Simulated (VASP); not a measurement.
# Ag in VASP: single point with PBE

Aim: the single point of Ag with PBE.

All numbers are computed with VASP 6.6.1; they aren't measurements. Logs are shortened: lines on timing, memory, paths and dates and some standing lists are left out, and cuts for length are marked.

### 1 The cell of the first run

The cell holds a slab with vacuum, 6 atoms: a = 3.003 Å, b = 3.003 Å, c = 30.398 Å, α = 90.00°, β = 90.00°, γ = 90.00°.

### 2 Single point, PBE

File INCAR:

```
SYSTEM = Ag
PREC = Accurate
ENCUT = 400
EDIFF = 1E-6
ISMEAR = 1
SIGMA = 0.1
LREAL = .False.
LASPH = .True.
NELM = 120
ALGO = Normal
ISIF = 2
LWAVE = .False.
LCHARG = .False.
LDIPOL = .True.
IDIPOL = 3
DIPOL = 0.5 0.5 0.648
GGA = PE
NBANDS = 42
GGA_COMPAT = .False.
NELMDL = -8
```

File KPOINTS:

```
Automatic mesh
0
Gamma
  12 12 1
  0 0 0
```

File POSCAR:

```
Ag
1.0
    3.0028735421      0.0000000000      0.0000000000
    0.0000000000      3.0028735421      0.0000000000
    0.0000000000      0.0000000000     30.3980611015
Ag
6
Direct
    0.0000000000      0.0000000000      0.4843911039
    0.5000000000      0.5000000000      0.5492729229
    0.0000000000      0.0000000000      0.6151891091
    0.5000000000      0.5000000000      0.6808648615
    0.0000000000      0.0000000000      0.7468835837
    0.5000000000      0.5000000000      0.8113344890
```

Potentials or basis: VASP PAW PBE potentials, release 64 (Ag).

On the command line:

```
$ cat potpaw_PBE.64/Ag/POTCAR > POTCAR
$ mpirun -np 1 vasp_std > vasp.out
```

OUTCAR:

```text
SYSTEM = Ag
   PREC = Accurate
   ENCUT = 400
   EDIFF = 1E-6
   ISMEAR = 1
   LREAL = .False.
   LASPH = .True.
   NELM = 120
   ISIF = 2
   GGA = PE
   NELMDL = -8

 ion  position               nearest neighbor table
   1  0.000  0.000  0.484-   2 2.90   2 2.90   2 2.90   2 2.90
   2  0.500  0.500  0.549-   1 2.90   1 2.90   1 2.90   1 2.90   3 2.92   3 2.92   3 2.92   3 2.92

   3  0.000  0.000  0.615-   4 2.91   4 2.91   4 2.91   4 2.91   2 2.92   2 2.92   2 2.92   2 2.92

   4  0.500  0.500  0.681-   3 2.91   3 2.91   3 2.91   3 2.91   5 2.92   5 2.92   5 2.92   5 2.92

   5  0.000  0.000  0.747-   6 2.89   6 2.89   6 2.89   6 2.89   4 2.92   4 2.92   4 2.92   4 2.92

   6  0.500  0.500  0.811-   5 2.89   5 2.89   5 2.89   5 2.89

  LATTYP: Found a simple tetragonal cell.
 ALAT       =     3.0028735421
 C/A-ratio  =    10.1229907538

  Lattice vectors:

 A1 = (   3.0028735421,   0.0000000000,   0.0000000000)
 A2 = (   0.0000000000,   3.0028735421,   0.0000000000)
 A3 = (   0.0000000000,   0.0000000000,  30.3980611015)

Analysis of symmetry for initial positions (statically):
=====================================================================
 Subroutine PRICEL returns:
 Original cell was already a primitive cell.

 Routine SETGRP: Setting up the symmetry group for a
 simple tetragonal supercell.

 Subroutine GETGRP returns: Found  8 space group operations
 (whereof  8 operations were pure point group operations)
 out of a pool of 16 trial point group operations.

The static configuration has the point symmetry C_4v.

Analysis of symmetry for dynamics (positions and initial velocities):
=====================================================================
 Subroutine PRICEL returns:
 Original cell was already a primitive cell.

 Routine SETGRP: Setting up the symmetry group for a
 simple tetragonal supercell.

 Subroutine GETGRP returns: Found  8 space group operations
 (whereof  8 operations were pure point group operations)
 out of a pool of 16 trial point group operations.

The dynamic configuration has the point symmetry C_4v.

 Subroutine INISYM returns: Found  8 space group operations
 (whereof  8 operations are pure point group operations),
 and found     1 'primitive' translations

----------------------------------------------------------------------------------------

                                     Primitive cell

  volume of cell :     274.1069

  direct lattice vectors                    reciprocal lattice vectors
     3.002873542  0.000000000  0.000000000     0.333014356  0.000000000  0.000000000
     0.000000000  3.002873542  0.000000000     0.000000000  0.333014356  0.000000000
     0.000000000  0.000000000 30.398061102     0.000000000  0.000000000  0.032896835

  length of vectors
     3.002873542  3.002873542 30.398061102     0.333014356  0.333014356  0.032896835

  position of ions in fractional coordinates (direct lattice)
     0.000000000  0.000000000  0.484391104
     0.500000000  0.500000000  0.549272923
     0.000000000  0.000000000  0.615189109
     0.500000000  0.500000000  0.680864861
     0.000000000  0.000000000  0.746883584
     0.500000000  0.500000000  0.811334489

  ion indices of the primitive-cell ions
   primitive index   ion index
                 1           1
                 2           2
                 3           3
                 4           4
                 5           5
                 6           6

----------------------------------------------------------------------------------------

 KPOINTS: Automatic mesh

Automatic generation of k-mesh.
 Grid dimensions read from file:
 generate k-points for:   12   12    1

 Generating k-lattice:

  Cartesian coordinates                     Fractional coordinates (reciprocal lattice)
     0.027751196  0.000000000  0.000000000     0.083333333  0.000000000  0.000000000
     0.000000000  0.027751196  0.000000000     0.000000000  0.083333333  0.000000000
     0.000000000  0.000000000  0.032896835     0.000000000  0.000000000  1.000000000

  Length of vectors
     0.027751196  0.027751196  0.032896835

  Shift w.r.t. Gamma in fractional coordinates (k-lattice)
     0.000000000  0.000000000  0.000000000

 Subroutine IBZKPT returns following result:
 ===========================================

 Found     28 irreducible k-points:

 Following reciprocal coordinates:
            Coordinates               Weight
  0.000000  0.000000  0.000000      1.000000
  0.083333  0.000000  0.000000      4.000000
  0.166667  0.000000  0.000000      4.000000
  0.250000  0.000000  0.000000      4.000000
  0.333333  0.000000  0.000000      4.000000
  0.416667  0.000000  0.000000      4.000000
[... 16 lines left out ...]
  0.333333  0.333333  0.000000      4.000000
  0.416667  0.333333  0.000000      8.000000
 [... further k-points ...]
   k-points           NKPTS =     28   k-points in BZ     NKDIM =     28   number of bands    NBANDS=     42
   number of dos      NEDOS =    301   number of ions     NIONS =      6
   total plane-waves  NPLWV =  80000
   dimension x,y,z NGX =    20 NGY =   20 NGZ =  200
   dimension x,y,z NGXF=    40 NGYF=   40 NGZF=  400
   ions per type =               6
   NGX,Y,Z   is equivalent  to a cutoff of  11.07, 11.07, 10.94 a.u.
   NGXF,Y,Z  is equivalent  to a cutoff of  22.14, 22.14, 21.88 a.u.
 SYSTEM =  Ag
   PREC   = accura    normal or accurate (medium, high low for compatibility)
   ISTART =      0    job   : 0-new  1-cont  2-samecut
   ICHARG =      2    charge: 1-file 2-atom 10-const
   ISPIN  =      1    spin polarized calculation?
   LNONCOLLINEAR =      F non collinear calculations
   LSORBIT =      F    spin-orbit coupling
   LASPH  =      T    aspherical Exc in radial PAW
   ENCUT  =  400.0 eV  29.40 Ry    5.42 a.u.   4.90  4.90 49.57*2*pi/ulx,y,z
   NELM   =    120;   NELMIN=  2; NELMDL= -8     # of ELM steps
   EDIFF  = 0.1E-05   stopping-criterion for ELM
   LREAL  =      F    real-space projection
   EDIFFG = 0.1E-04   stopping-criterion for IOM
   NSW    =      0    number of steps for IOM
   IBRION =     -1    ionic relax: 0-MD 1-quasi-New 2-CG
   NFREE  =      0    steps in history (QN), initial steepest desc. (CG)
   ISIF   =      2    stress and relaxation
   ISYM   =      2    0-nonsym 1-usesym 2-fastsym
   POTIM  = 0.5000    time-step for ionic-motion
   TEBEG  =    0.0;   TEEND  =   0.0 temperature during run
   PSTRESS=    0.0 pullay stress
   NELECT =      66.0000    total number of electrons
   NUPDOWN=      -1.0000    fix difference up-down
   EMIN   =  10.00;   EMAX   =-10.00  energy-range for DOS
   EFERMI =   0.00;   METHOD = LEGACY
   ISMEAR =     1;   SIGMA  =   0.10  broadening in eV -4-tet -1-fermi 0-gaus
   EFERMI_NEDOS =   21; number of points for ismear=-14 and -15
   IALGO  =     38    algorithm
   IMIX   =      4    mixing-type and parameters
     AMIX     =   0.40;   BMIX     =  1.00
     AMIX_MAG =   1.60;   BMIX_MAG =  1.00
  volume/ion in A,a.u.               =      45.68       308.29
  Fermi-wavevector in a.u.,A,eV,Ry     =   1.018473  1.924635 14.113148  1.037287
  Thomas-Fermi vector in A             =   2.151932
   LORBIT       =      0    0 simple, 1 ext, 2 COOP (PROOUT), +10 PAW based schemes
   GGA     = PE    functional components
   LHFCALC =     F    Hartree Fock is set to
   AEXX    =    0.0000 exact exchange contribution
   IVDW    =     0    specifies the selected vdW correction
   LEPSILON=     F    determine dielectric tensor
   LRPA    =     F    only Hartree local field effects (RPA)
 non-spin polarized calculation
 Methfessel and Paxton  Order N= 1 SIGMA  =   0.10
  energy-cutoff  :      400.00
  volume of cell :      274.11
 maximum number of plane-waves:      5018
 NGX is ok and might be reduce to    20

 dipolmoment           0.000000      0.000000      0.001506 electrons x Angstroem

 number of electron      66.0000011 magnetization

 dipolmoment           0.000000      0.000000     -0.000188 electrons x Angstroem

 Free energy of the ion-electron system (eV)
  ---------------------------------------------------
  ext. energy  EPLUGINS =         0.00000000
  ---------------------------------------------------
  free energy    TOTEN  =       -15.37422462 eV

  energy without entropy =      -15.37534756  energy(sigma->0) =      -15.37459893

 E-fermi :   0.5184     XC(G=0):  -5.2857

 val. band max:        0.4666692755   @ k =   0.1667   0.0833   0.0000
 cond. band min:       0.5608953785   @ k =   0.2500   0.2500   0.0000
 fundamental gap:      0.0942261030
 Fermi energy:         0.5183812106

 k-point     1 :       0.0000    0.0000    0.0000
  band No.  band energies     occupation
      1      -6.6866      2.00000
      2      -6.0060      2.00000
      3      -5.5399      2.00000
      4      -5.4543      2.00000
      5      -5.3363      2.00000
      6      -5.2290      2.00000
[... 34 lines left out ...]
     41       5.9402      0.00000
     42       7.0180      0.00000

 k-point     2 :       0.0833    0.0000    0.0000
  band No.  band energies     occupation
      1      -6.5588      2.00000
      2      -5.8985      2.00000
      3      -5.4803      2.00000
      4      -5.3898      2.00000
      5      -5.2782      2.00000
      6      -5.1661      2.00000
[... 34 lines left out ...]
     41       6.0514      0.00000
     42       7.1362      0.00000

 k-point     3 :       0.1667    0.0000    0.0000
  band No.  band energies     occupation
      1      -6.2006      2.00000
      2      -5.6432      2.00000
      3      -5.3564      2.00000
      4      -5.2202      2.00000
      5      -5.1676      2.00000
      6      -4.9465      2.00000
[... 34 lines left out ...]
     41       6.3813      0.00000
     42       7.4167      0.00000

 k-point     4 :       0.2500    0.0000    0.0000
  band No.  band energies     occupation
      1      -5.7154      2.00000
      2      -5.4515      2.00000
      3      -5.2384      2.00000
      4      -5.2099      2.00000
      5      -4.9140      2.00000
      6      -4.8945      2.00000
[... 844 lines left out ...]
     41       7.5194      0.00000
     42       7.5259      0.00000

 k-point    23 :       0.3333    0.3333    0.0000
  band No.  band energies     occupation
      1      -5.1825      2.00000
      2      -5.1503      2.00000
      3      -5.1400      2.00000
      4      -5.0419      2.00000
      5      -4.8952      2.00000
      6      -4.8710      2.00000
[... 34 lines left out ...]
     41       7.1312      0.00000
     42       7.2757      0.00000

 k-point    24 :       0.4167    0.3333    0.0000
  band No.  band energies     occupation
      1      -5.2894      2.00000
      2      -5.2691      2.00000
      3      -5.2473      2.00000
      4      -5.1944      2.00000
      5      -4.9776      2.00000
      6      -4.9766      2.00000
[... 34 lines left out ...]
     41       7.3675      0.00000
     42       7.7856      0.00000

 [... further k-points ...]

------------------------ aborting loop because EDIFF is reached ----------------------------------------

 vacuum level on the upper side and lower side of the slab       (xc-potential included)        -0.086        -0.081

  FORCE on cell =-STRESS in cart. coord.  units (eV):
  Direction    XX          YY          ZZ          XY          YZ          ZX
  --------------------------------------------------------------------------------------
  -------------------------------------------------------------------------------------
  Total       -2.4713381     -2.4713381     -0.0460287      0.0000000     -0.0000000      0.0000000
  in kB      -14.4451742    -14.4451742     -0.2690418      0.0000000     -0.0000000      0.0000000
  external PRESSURE =      -9.7197967 kB  Pullay stress =       0.0000000 kB

 VOLUME and BASIS-vectors are now :
 -----------------------------------------------------------------------------
  energy-cutoff  :      400.00
  volume of cell :      274.11
      direct lattice vectors                 reciprocal lattice vectors
     3.002873542  0.000000000  0.000000000     0.333014356  0.000000000  0.000000000
     0.000000000  3.002873542  0.000000000     0.000000000  0.333014356  0.000000000
     0.000000000  0.000000000 30.398061102     0.000000000  0.000000000  0.032896835

 POSITION                                       TOTAL-FORCE (eV/Angst)
 -----------------------------------------------------------------------------------
      0.00000      0.00000     14.72455         0.000000      0.000000      0.015630
      1.50144      1.50144     16.69683        -0.000000     -0.000000     -0.059090
      0.00000      0.00000     18.70056         0.000000      0.000000      0.003014
      1.50144      1.50144     20.69697         0.000000      0.000000      0.004529
      0.00000      0.00000     22.70381         0.000000      0.000000      0.016737
      1.50144      1.50144     24.66300         0.000000      0.000000      0.019180
 -----------------------------------------------------------------------------------
    total drift:                               -0.000000     -0.000000     -0.001284

  FREE ENERGIE OF THE ION-ELECTRON SYSTEM (eV)
  ---------------------------------------------------
  free  energy   TOTEN  =       -15.3742246164 eV

  energy  without entropy=      -15.3753475558  energy(sigma->0) =      -15.37459893

 vacuum level on the upper side and lower side of the slab         4.643         4.648
```

Run time: 5.2 min. Hardware: 1 thread of Intel Xeon (Emerald Rapids), shared host; peak memory 0.36 GiB.

What came out:

```
Free energy            : -15.3742 eV
Largest force          : 0.059 eV/Å
Band gap on the k mesh : zero (bands 33 and 34 overlap by 5.62 eV)
```

Forces on the atoms (eV/Å):
```
Ag   0.000  0.000  0.016
Ag   0.000  0.000 -0.059
Ag   0.000  0.000  0.003
Ag   0.000  0.000  0.005
Ag   0.000  0.000  0.017
Ag   0.000  0.000  0.019
```

Levels at points of the mesh, in eV from the Fermi level:
```csv
k point,band 29,band 30,band 31,band 32,band 33,band 34,band 35,band 36,band 37,band 38
"(0.00, 0.00, 0.00)",-3.15,-3.10,-3.05,-2.91,-2.91,-2.72,-0.97,0.79,1.89,4.09
"(0.50, 0.00, 0.00)",-3.01,-3.01,-0.82,-0.81,-0.57,-0.56,0.10,0.11,2.56,2.56
"(0.50, 0.50, 0.00)",-2.76,-2.75,1.72,1.72,2.91,2.91,4.52,4.52,5.82,5.82
```

The gap in the log of VASP goes by the Fermi energy; the results here count the filled bands.